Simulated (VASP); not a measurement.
# W20N in VASP: single point with PBE+D3(BJ)

Aim: the single point of W20N with PBE+D3(BJ).

All numbers are computed with VASP 6.6.1; they aren't measurements. Logs are shortened: lines on timing, memory, paths and dates and some standing lists are left out, and cuts for length are marked.

### Step 1. The cell of the first run

The cell holds a slab with vacuum, 21 atoms: a = 6.320 Å, b = 6.320 Å, c = 22.820 Å, α = 90.00°, β = 90.00°, γ = 90.00°.

### Step 2. Single point, PBE+D3(BJ)

File INCAR:

```
  PREC = Accurate
  ENCUT = 520
  EDIFF = 1E-6
  ISMEAR = 1
  SIGMA = 0.1
  LREAL = F
  LASPH = T
  NELM = 120
  ALGO = Normal
  ISIF = 2
  LWAVE = F
  LCHARG = F
  GGA = PE
  IVDW = 12
  NBANDS = 158
  GGA_COMPAT = F
  NELMDL = -8
```

File KPOINTS:

```
Automatic mesh
0
Gamma
  1 1 1
```

File POSCAR:

```
W20N
1.0
    6.3200000000      0.0000000000      0.0000000000
    0.0000000000      6.3200000000      0.0000000000
    0.0000000000      0.0000000000     22.8200000000
W N
20 1
Direct
    0.0000000000      0.0000000000      0.1095530200
    0.5000000000      0.0000000000      0.1095530200
    0.0000000000      0.5000000000      0.1095530200
    0.5000000000      0.5000000000      0.1095530200
    0.2500000000      0.2500000000      0.1787905300
    0.7500000000      0.2500000000      0.1787905300
    0.2500000000      0.7500000000      0.1787905300
    0.7500000000      0.7500000000      0.1787905300
   -0.0029169500     -0.0028899100      0.2475836100
    0.5029841500     -0.0028717600      0.2475754300
   -0.0028558300      0.5029419900      0.2475705700
    0.5029233100      0.5029512200      0.2475787100
    0.2499835000      0.2501129100      0.3121981400
    0.7500319600      0.2501980500      0.3194492400
    0.2499857600      0.7502483300      0.3194561500
    0.7500307000      0.7499186100      0.3199996900
    0.0112088800      0.0115390600      0.3830704400
    0.4888902800      0.0117573200      0.3830426900
    0.0118321700      0.4888004000      0.3830811300
    0.4884574000      0.4887723300      0.3830373000
    0.2499398600      0.2498030800      0.4068504000
```

Potentials or basis: VASP PAW PBE potentials, release 64 (W_sv, N).

Command:

```
cat potpaw_PBE.64/W_sv/POTCAR potpaw_PBE.64/N/POTCAR > POTCAR
mpirun -np 1 vasp_gam > vasp.out
```

OUTCAR:

```text
PREC = Accurate
   ENCUT = 520
   EDIFF = 1E-6
   ISMEAR = 1
   LREAL = F
   LASPH = T
   NELM = 120
   ISIF = 2
   GGA = PE
   IVDW = 12
   NELMDL = -8
 IVDW          = 12

 ion  position               nearest neighbor table
   1  0.000  0.000  0.110-   5 2.74   6 2.74   7 2.74   8 2.74   9 3.15   3 3.16   2 3.16   3 3.16
                             2 3.16
   2  0.500  0.000  0.110-   5 2.74   6 2.74   7 2.74   8 2.74  10 3.15   4 3.16   1 3.16   4 3.16
                             1 3.16
   3  0.000  0.500  0.110-   5 2.74   6 2.74   7 2.74   8 2.74  11 3.15   4 3.16   1 3.16   1 3.16
                             4 3.16
   4  0.500  0.500  0.110-   5 2.74   6 2.74   7 2.74   8 2.74  12 3.15   3 3.16   2 3.16   2 3.16
                             3 3.16
   5  0.250  0.250  0.179-   1 2.74   2 2.74   3 2.74   4 2.74  11 2.75   9 2.75  10 2.75  12 2.75
                            13 3.04   7 3.16   6 3.16   7 3.16   6 3.16
   6  0.750  0.250  0.179-  10 2.73   9 2.73  12 2.73  11 2.73   1 2.74   2 2.74   3 2.74   4 2.74
                             5 3.16   8 3.16   8 3.16   5 3.16  14 3.21
   7  0.250  0.750  0.179-  11 2.73  12 2.73   9 2.73  10 2.73   1 2.74   2 2.74   3 2.74   4 2.74
                             5 3.16   8 3.16   5 3.16   8 3.16  15 3.21
   8  0.750  0.750  0.179-  12 2.71  10 2.71  11 2.71   9 2.71   1 2.74   2 2.74   3 2.74   4 2.74
                             6 3.16   7 3.16   6 3.16   7 3.16  16 3.22
   9  0.997  0.997  0.248-  13 2.70   8 2.71   6 2.73   7 2.73   5 2.75  16 2.76  15 2.77  14 2.77
[... 8 lines left out ...]
                            10 2.70   5 3.04  15 3.16  14 3.16  14 3.16  15 3.17
  14  0.750  0.250  0.319-  18 2.66  17 2.67  20 2.67  19 2.67  12 2.77  11 2.77   9 2.77  10 2.77
                            16 3.16  16 3.16  13 3.16  13 3.16   6 3.21
  15  0.250  0.750  0.319-  19 2.67  20 2.67  17 2.67  18 2.67   9 2.77  10 2.77  11 2.77  12 2.77
                            16 3.16  16 3.16  13 3.16  13 3.17   7 3.21
  16  0.750  0.750  0.320-  20 2.74  17 2.74  18 2.74  19 2.74  12 2.76  11 2.76   9 2.76  10 2.76
                            14 3.16  15 3.16  15 3.16  14 3.16   8 3.22
  17  0.011  0.012  0.383-  21 2.20  14 2.67  15 2.67  13 2.68  16 2.74  19 3.02  18 3.02   9 3.09
                            18 3.30  19 3.30
  18  0.489  0.012  0.383-  21 2.20  14 2.66  15 2.67  13 2.68  16 2.74  20 3.01  17 3.02  10 3.09
                            17 3.30  20 3.31
  19  0.012  0.489  0.383-  21 2.20  15 2.67  14 2.67  13 2.68  16 2.74  20 3.01  17 3.02  11 3.10
                            17 3.30  20 3.31
  20  0.488  0.489  0.383-  21 2.20  15 2.67  14 2.67  13 2.68  16 2.74  19 3.01  18 3.01  12 3.09
                            18 3.31  19 3.31
  21  0.250  0.250  0.407-  13 2.16  17 2.20  18 2.20  19 2.20  20 2.20

  LATTYP: Found a simple tetragonal cell.
 ALAT       =     6.3200000000
 C/A-ratio  =     3.6107594937

  Lattice vectors:

 A1 = (   6.3200000000,   0.0000000000,   0.0000000000)
 A2 = (   0.0000000000,   6.3200000000,   0.0000000000)
 A3 = (   0.0000000000,   0.0000000000,  22.8200000000)

Analysis of symmetry for initial positions (statically):
=====================================================================
 Subroutine PRICEL returns:
 Original cell was already a primitive cell.

 Routine SETGRP: Setting up the symmetry group for a
 simple tetragonal supercell.

 Subroutine GETGRP returns: Found  1 space group operations
 (whereof  1 operations were pure point group operations)
 out of a pool of 16 trial point group operations.

The static configuration has the point symmetry C_1 .

Analysis of symmetry for dynamics (positions and initial velocities):
=====================================================================
 Subroutine PRICEL returns:
 Original cell was already a primitive cell.

 Routine SETGRP: Setting up the symmetry group for a
 simple tetragonal supercell.

 Subroutine GETGRP returns: Found  1 space group operations
 (whereof  1 operations were pure point group operations)
 out of a pool of 16 trial point group operations.

The dynamic configuration has the point symmetry C_1 .

 Subroutine INISYM returns: Found  1 space group operations
 (whereof  1 operations are pure point group operations),
 and found     1 'primitive' translations

----------------------------------------------------------------------------------------

                                     Primitive cell

  volume of cell :     911.4856

  direct lattice vectors                    reciprocal lattice vectors
[... 55 lines left out ...]

 KPOINTS: Automatic mesh

Automatic generation of k-mesh.
 Grid dimensions read from file:
 generate k-points for:    1    1    1

 Generating k-lattice:

  Cartesian coordinates                     Fractional coordinates (reciprocal lattice)
     0.158227848  0.000000000  0.000000000     1.000000000  0.000000000  0.000000000
     0.000000000  0.158227848  0.000000000     0.000000000  1.000000000  0.000000000
     0.000000000  0.000000000  0.043821209     0.000000000  0.000000000  1.000000000

  Length of vectors
     0.158227848  0.158227848  0.043821209

  Shift w.r.t. Gamma in fractional coordinates (k-lattice)
     0.000000000  0.000000000  0.000000000

 Subroutine IBZKPT returns following result:
 ===========================================

 Found      1 irreducible k-points:

 Following reciprocal coordinates:
            Coordinates               Weight
  0.000000  0.000000  0.000000      1.000000
   k-points           NKPTS =      1   k-points in BZ     NKDIM =      1   number of bands    NBANDS=    158
   number of dos      NEDOS =    301   number of ions     NIONS =     21
   total plane-waves  NPLWV = 414720
   dimension x,y,z NGX =    48 NGY =   48 NGZ =  180
   dimension x,y,z NGXF=    96 NGYF=   96 NGZF=  360
   ions per type =              20   1
   NGX,Y,Z   is equivalent  to a cutoff of  12.63, 12.63, 13.11 a.u.
   NGXF,Y,Z  is equivalent  to a cutoff of  25.25, 25.25, 26.23 a.u.
 SYSTEM =  unknown system
   PREC   = accura    normal or accurate (medium, high low for compatibility)
   ISTART =      0    job   : 0-new  1-cont  2-samecut
   ICHARG =      2    charge: 1-file 2-atom 10-const
   ISPIN  =      1    spin polarized calculation?
   LNONCOLLINEAR =      F non collinear calculations
   LSORBIT =      F    spin-orbit coupling
   LASPH  =      T    aspherical Exc in radial PAW
   ENCUT  =  520.0 eV  38.22 Ry    6.18 a.u.  11.75 11.75 42.43*2*pi/ulx,y,z
   NELM   =    120;   NELMIN=  2; NELMDL= -8     # of ELM steps
   EDIFF  = 0.1E-05   stopping-criterion for ELM
   LREAL  =      F    real-space projection
   EDIFFG = 0.1E-04   stopping-criterion for IOM
   NSW    =      0    number of steps for IOM
   IBRION =     -1    ionic relax: 0-MD 1-quasi-New 2-CG
   NFREE  =      0    steps in history (QN), initial steepest desc. (CG)
   ISIF   =      2    stress and relaxation
   ISYM   =      2    0-nonsym 1-usesym 2-fastsym
   POTIM  = 0.5000    time-step for ionic-motion
   TEBEG  =    0.0;   TEEND  =   0.0 temperature during run
   PSTRESS=    0.0 pullay stress
   NELECT =     285.0000    total number of electrons
   NUPDOWN=      -1.0000    fix difference up-down
   EMIN   =  10.00;   EMAX   =-10.00  energy-range for DOS
   EFERMI =   0.00;   METHOD = LEGACY
   ISMEAR =     1;   SIGMA  =   0.10  broadening in eV -4-tet -1-fermi 0-gaus
   EFERMI_NEDOS =   21; number of points for ismear=-14 and -15
   IALGO  =     38    algorithm
   IMIX   =      4    mixing-type and parameters
     AMIX     =   0.40;   BMIX     =  1.00
     AMIX_MAG =   1.60;   BMIX_MAG =  1.00
  volume/ion in A,a.u.               =      43.40       292.91
  Fermi-wavevector in a.u.,A,eV,Ry     =   1.111151  2.099771 16.798530  1.234657
  Thomas-Fermi vector in A             =   2.247711
   LORBIT       =      0    0 simple, 1 ext, 2 COOP (PROOUT), +10 PAW based schemes
   GGA     = PE    functional components
   LHFCALC =     F    Hartree Fock is set to
   AEXX    =    0.0000 exact exchange contribution
   IVDW    =    12    specifies the selected vdW correction
   LEPSILON=     F    determine dielectric tensor
   LRPA    =     F    only Hartree local field effects (RPA)
 non-spin polarized calculation
 Methfessel and Paxton  Order N= 1 SIGMA  =   0.10
  energy-cutoff  :      520.00
  volume of cell :      911.49
 maximum number of plane-waves:     12313
 NGX is ok and might be reduce to    48

 number of electron     284.9999996 magnetization

 Free energy of the ion-electron system (eV)
  ---------------------------------------------------
  ext. energy  EPLUGINS =         0.00000000
  ---------------------------------------------------
  free energy    TOTEN  =      -240.25186096 eV

  energy without entropy =     -240.18318856  energy(sigma->0) =     -240.22897016

 E-fermi :   0.9959     XC(G=0):  -5.8877

 val. band max:        0.9839327030   @ k =   0.0000   0.0000   0.0000
 cond. band min:       0.9959375053   @ k =   0.0000   0.0000   0.0000
 fundamental gap:      0.0120048023
 Fermi energy:         0.9959236157

 k-point     1 :       0.0000    0.0000    0.0000
  band No.  band energies     occupation
      1     -73.3355      2.00000
      2     -73.3115      2.00000
      3     -73.3114      2.00000
      4     -73.2999      2.00000
      5     -73.0917      2.00000
      6     -73.0626      2.00000
[... 146 lines left out ...]
    153       2.3941     -0.00000
    154       2.4893     -0.00000
 [bands above 154 left out]

------------------------ aborting loop because EDIFF is reached ----------------------------------------

 Edisp (eV)   -9.64978

 E8    (eV) :    -5.1070

  FORCE on cell =-STRESS in cart. coord.  units (eV):
  Direction    XX          YY          ZZ          XY          YZ          ZX
  --------------------------------------------------------------------------------------
  -------------------------------------------------------------------------------------
  Total     -27.27807   -27.27794    -6.63530    -0.00888    -0.04433    -0.01668
  in kB     -47.94843   -47.94820   -11.66330    -0.01560    -0.07792    -0.02933
  external pressure =      -35.85 kB  Pullay stress =        0.00 kB

 VOLUME and BASIS-vectors are now :
 -----------------------------------------------------------------------------
  energy-cutoff  :      520.00
  volume of cell :      911.49
      direct lattice vectors                 reciprocal lattice vectors
     6.320000000  0.000000000  0.000000000     0.158227848  0.000000000  0.000000000
     0.000000000  6.320000000  0.000000000     0.000000000  0.158227848  0.000000000
     0.000000000  0.000000000 22.820000000     0.000000000  0.000000000  0.043821209

 POSITION                                       TOTAL-FORCE (eV/Angst)
 -----------------------------------------------------------------------------------
      0.00000      0.00000      2.50000        -0.006115     -0.002128      1.000242
      3.16000      0.00000      2.50000         0.017693      0.000036      0.994978
      0.00000      3.16000      2.50000        -0.000901      0.018428      0.993010
      3.16000      3.16000      2.50000         0.010323      0.014673      0.988962
      1.58000      1.58000      4.08000        -0.008576     -0.019627     -0.313435
      4.74000      1.58000      4.08000        -0.004458     -0.010230     -0.131222
[... 13 lines left out ...]
      3.08705      3.08904      8.74091         0.074325      0.071305      0.732247
      1.57962      1.57876      9.28433        -0.005724     -0.009037     -0.089395
 -----------------------------------------------------------------------------------
    total drift:                                0.000006     -0.000007      0.001606

  FREE ENERGIE OF THE ION-ELECTRON SYSTEM (eV)
  ---------------------------------------------------
  free  energy   TOTEN  =      -249.9016427586 eV

  energy  without entropy=     -249.8329703520  energy(sigma->0) =     -249.87875196
```

It took 7.7 min on 1 thread of Intel Xeon (Emerald Rapids), shared host; peak memory 0.8 GiB.

Results:

| Quantity | Value |
| --- | --- |
| Free energy | -249.9016 eV |
| Largest force | 1.763 eV/Å |
| Band gap on the k mesh | zero (an odd number of electrons rules out a gap without spin polarisation) |
| Dispersion energy per atom | -0.460 eV |

Forces in eV/Å, atoms in the order of the input:
```
W   -0.006 -0.002  1.000
W    0.018  0.000  0.995
W   -0.001  0.018  0.993
W    0.010  0.015  0.989
W   -0.009 -0.020 -0.313
W   -0.004 -0.010 -0.131
W   -0.006 -0.008 -0.131
W   -0.011 -0.014 -1.763
W   -0.307 -0.296 -0.151
W    0.319 -0.294 -0.143
W   -0.299  0.326 -0.138
W    0.309  0.323 -0.137
W   -0.005 -0.013 -1.502
W   -0.009 -0.029 -0.785
W   -0.006 -0.018 -0.788
W   -0.008 -0.002 -0.840
W   -0.057 -0.060  0.740
W    0.067 -0.054  0.736
W   -0.063  0.077  0.727
W    0.074  0.071  0.732
N   -0.006 -0.009 -0.089
```

Caveat: the k points lie up to 0.99 Å⁻¹ apart, too coarse for converged energies and pressures of a metal; there is no dipole correction, which matters where the two faces differ; spin-orbit coupling is left out, which moves the levels of the heavy elements.
